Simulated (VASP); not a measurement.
# Sn in VASP: single point with PBE

Aim: the single point of Sn with PBE.

Everything below comes from runs of VASP 6.6.1. Logs are shortened: lines on timing, memory, paths and dates and some standing lists are left out, and cuts for length are marked.

### Step 1. The cell of the first run

The cell holds a slab with vacuum, 6 atoms: a = 4.706 Å, b = 4.706 Å, c = 24.646 Å, α = 90.00°, β = 90.00°, γ = 120.00°.

### Step 2. Single point, PBE

Input file POSCAR:

```
Sn
1.0
    4.7064645914      0.0000000000      0.0000000000
   -2.3532322957      4.0759178981      0.0000000000
    0.0000000000      0.0000000000     24.6463000000
Sn
6
Direct
    0.0000000000      0.0000000000      0.3245917733
    0.3333333340      0.6666666660      0.3635713786
    0.3333333340      0.6666666660      0.4805101964
    0.6666666670      0.3333333330      0.5194898027
    0.6666666670      0.3333333330      0.6364286205
    0.0000000000      0.0000000000      0.6754082267
```

Input file INCAR.step1:

```
PREC = Accurate
ENCUT = 520
EDIFF = 1E-7
ISMEAR = -1
SIGMA = 0.02
LREAL = F
LASPH = T
NELM = 100
ALGO = Normal
ISIF = 2
LWAVE = F
LCHARG = T
LDIPOL = T
IDIPOL = 3
DIPOL = 0.5 0.5 0.500
GGA = PE
NBANDS = 51
```

Input file KPOINTS.step1:

```
regular mesh
0
Gamma
  6 6 1
```

Input file INCAR.step2:

```
PREC = Accurate
ENCUT = 520
EDIFF = 1E-7
ISMEAR = -5
SIGMA = 0.02
LREAL = F
LASPH = T
NELM = 100
ALGO = Normal
ISIF = 2
LWAVE = F
LCHARG = F
LDIPOL = T
IDIPOL = 3
DIPOL = 0.5 0.5 0.500
GGA = PE
LORBIT = 11
NEDOS = 1001
ICHARG = 11
```

Input file KPOINTS.step2:

```
regular mesh
0
Gamma
  9 9 1
```

Potentials or basis: VASP PAW PBE potentials, release 64 (Sn_d).

Launch:

```
> cat potpaw_PBE.64/Sn_d/POTCAR > POTCAR
> cp INCAR.step1 INCAR
> cp KPOINTS.step1 KPOINTS
> mpirun -np 1 vasp_std > vasp.out
> cp INCAR.step2 INCAR
> cp KPOINTS.step2 KPOINTS
> mpirun -np 1 vasp_std > vasp.out
```

OUTCAR:

```text
PREC = Accurate
   ENCUT = 520
   EDIFF = 1E-7
   ISMEAR = -5
   LREAL = F
   LASPH = T
   NELM = 100
   ISIF = 2
   GGA = PE
   LORBIT = 11
   ICHARG = 11

 ion  position               nearest neighbor table
   1  0.000  0.000  0.325-   2 2.88   2 2.88   2 2.88
   2  0.333  0.667  0.364-   1 2.88   1 2.88   3 2.88   1 2.88
   3  0.333  0.667  0.481-   2 2.88   4 2.88   4 2.88   4 2.88
   4  0.667  0.333  0.519-   5 2.88   3 2.88   3 2.88   3 2.88
   5  0.667  0.333  0.636-   6 2.88   4 2.88   6 2.88   6 2.88
   6  0.000  0.000  0.675-   5 2.88   5 2.88   5 2.88

  LATTYP: Found a hexagonal cell.
 ALAT       =     4.7064645914
 C/A-ratio  =     5.2366908369

  Lattice vectors:

 A1 = (   4.7064645914,   0.0000000000,   0.0000000000)
 A2 = (  -2.3532322957,   4.0759178981,   0.0000000000)
 A3 = (   0.0000000000,   0.0000000000,  24.6463000000)

Analysis of symmetry for initial positions (statically):
=====================================================================
 Subroutine PRICEL returns:
 Original cell was already a primitive cell.

 Routine SETGRP: Setting up the symmetry group for a
 hexagonal supercell.

 Subroutine GETGRP returns: Found 12 space group operations
 (whereof 12 operations were pure point group operations)
 out of a pool of 24 trial point group operations.

The static configuration has the point symmetry D_3d.

Analysis of symmetry for dynamics (positions and initial velocities):
=====================================================================
 Subroutine PRICEL returns:
 Original cell was already a primitive cell.

 Routine SETGRP: Setting up the symmetry group for a
 hexagonal supercell.

 Subroutine GETGRP returns: Found 12 space group operations
 (whereof 12 operations were pure point group operations)
 out of a pool of 24 trial point group operations.

The dynamic configuration has the point symmetry D_3d.

 Subroutine INISYM returns: Found 12 space group operations
 (whereof 12 operations are pure point group operations),
 and found     1 'primitive' translations

----------------------------------------------------------------------------------------

                                     Primitive cell

  volume of cell :     472.7940

[... 99 lines left out ...]
   EFERMI =   0.00;   METHOD = LEGACY
   ISMEAR =    -5;   SIGMA  =   0.02  broadening in eV -4-tet -1-fermi 0-gaus
   EFERMI_NEDOS =   21; number of points for ismear=-14 and -15
   IALGO  =     38    algorithm
   IMIX   =      4    mixing-type and parameters
     AMIX     =   0.40;   BMIX     =  1.00
     AMIX_MAG =   1.60;   BMIX_MAG =  1.00
  volume/ion in A,a.u.               =      78.80       531.76
  Fermi-wavevector in a.u.,A,eV,Ry     =   0.920331  1.739173 11.524253  0.847009
  Thomas-Fermi vector in A             =   2.045624
   LORBIT       =     11    0 simple, 1 ext, 2 COOP (PROOUT), +10 PAW based schemes
   GGA     = PE    functional components
   LHFCALC =     F    Hartree Fock is set to
   AEXX    =    0.0000 exact exchange contribution
   IVDW    =     0    specifies the selected vdW correction
   LEPSILON=     F    determine dielectric tensor
   LRPA    =     F    only Hartree local field effects (RPA)
 non-spin polarized calculation
 Fermi weights with tetrahedron method with Bloechl corrections
  energy-cutoff  :      520.00
  volume of cell :      472.79
 maximum number of plane-waves:     12750
 NGX is ok and might be reduce to    36

 number of electron      84.0000059 magnetization

 dipolmoment           0.000000      0.000000     -0.000000 electrons x Angstroem

 Free energy of the ion-electron system (eV)
  ---------------------------------------------------
  ext. energy  EPLUGINS =         0.00000000
  ---------------------------------------------------
  free energy    TOTEN  =       -21.59056938 eV

  energy without entropy =      -21.59056938  energy(sigma->0) =      -21.59056938

 E-fermi :  -0.1082     XC(G=0):  -4.5265

 val. band max:        0.0131936083   @ k =   0.0000   0.0000   0.0000
 cond. band min:      -0.1122957254   @ k =   0.3333   0.2222   0.0000
 fundamental gap:     -0.1254893337
 Fermi energy:        -0.1082263905

 k-point     1 :       0.0000    0.0000    0.0000
  band No.  band energies     occupation
      1     -21.5488      2.00000
      2     -21.5488      2.00000
      3     -21.5193      2.00000
      4     -21.5040      2.00000
      5     -21.4720      2.00000
      6     -21.4720      2.00000
[... 625 lines left out ...]
     49       4.5567      0.00000
     50       4.6115      0.00000

------------------------ aborting loop because EDIFF is reached ----------------------------------------

 vacuum level on the upper side and lower side of the slab       (xc-potential included)        -0.059        -0.059

  FORCE on cell =-STRESS in cart. coord.  units (eV):
  Direction    XX          YY          ZZ          XY          YZ          ZX
  --------------------------------------------------------------------------------------
  -------------------------------------------------------------------------------------
  Total       -0.2951238     -0.2951238      1.3816818      0.0000000      0.0000000      0.0000000
  in kB       -1.0000989     -1.0000989      4.6821644      0.0000000      0.0000000      0.0000000
  external PRESSURE =       0.8939889 kB  Pullay stress =       0.0000000 kB

 VOLUME and BASIS-vectors are now :
 -----------------------------------------------------------------------------
  energy-cutoff  :      520.00
  volume of cell :      472.79
      direct lattice vectors                 reciprocal lattice vectors
     4.706464591  0.000000000  0.000000000     0.212473712  0.122671755  0.000000000
    -2.353232296  4.075917898  0.000000000     0.000000000  0.245343509  0.000000000
     0.000000000  0.000000000 24.646300000     0.000000000  0.000000000  0.040574042

 POSITION                                       TOTAL-FORCE (eV/Angst)
 -----------------------------------------------------------------------------------
      0.00000      0.00000      7.99999         0.000000      0.000000      0.059612
      0.00000      2.71728      8.96069        -0.000000      0.000000     -0.292794
      0.00000      2.71728     11.84280         0.000000      0.000000      0.247861
      2.35323      1.35864     12.80350        -0.000000     -0.000000     -0.247861
      2.35323      1.35864     15.68561        -0.000000     -0.000000      0.292794
      0.00000      0.00000     16.64631         0.000000      0.000000     -0.059612
 -----------------------------------------------------------------------------------
    total drift:                                0.000025     -0.000015     -0.000101

  FREE ENERGIE OF THE ION-ELECTRON SYSTEM (eV)
  ---------------------------------------------------
  free  energy   TOTEN  =       -21.5905693836 eV

  energy  without entropy=      -21.5905693836  energy(sigma->0) =      -21.59056938

 vacuum level on the upper side and lower side of the slab         4.133         4.133

 total charge

# of ion       s       p       d       tot
------------------------------------------
    1        1.238   1.022   9.949  12.209
    2        1.191   1.125   9.960  12.276
    3        1.198   1.114   9.961  12.273
    4        1.198   1.114   9.961  12.273
    5        1.191   1.125   9.960  12.276
    6        1.238   1.022   9.949  12.209
--------------------------------------------------
tot          7.254   6.521  59.741  73.515
```

OUTCAR.step1:

```text
PREC = Accurate
   ENCUT = 520
   EDIFF = 1E-7
   ISMEAR = -1
   LREAL = F
   LASPH = T
   NELM = 100
[... 601 lines left out ...]
      2.35323      1.35864     15.68561         0.000000     -0.000000      0.260253
      0.00000      0.00000     16.64631        -0.000000      0.000000     -0.016724
 -----------------------------------------------------------------------------------
    total drift:                               -0.000008      0.000004      0.000044

  FREE ENERGIE OF THE ION-ELECTRON SYSTEM (eV)
  ---------------------------------------------------
  free  energy   TOTEN  =       -21.5679082973 eV

  energy  without entropy=      -21.5609642207  energy(sigma->0) =      -21.56443626

 vacuum level on the upper side and lower side of the slab         4.133         4.133
```

Wall time 5.9 min (1 thread of Intel Xeon 6975P-C (Granite Rapids), shared host); peak memory 0.59 GiB.

Results:

```yaml
Valence_electrons_inside_the_program's_atomic_spheres: Sn 12.21, 12.28, 12.27 (each value once)
```

Caveat: spin-orbit coupling is left out, which moves the levels of the heavy elements.
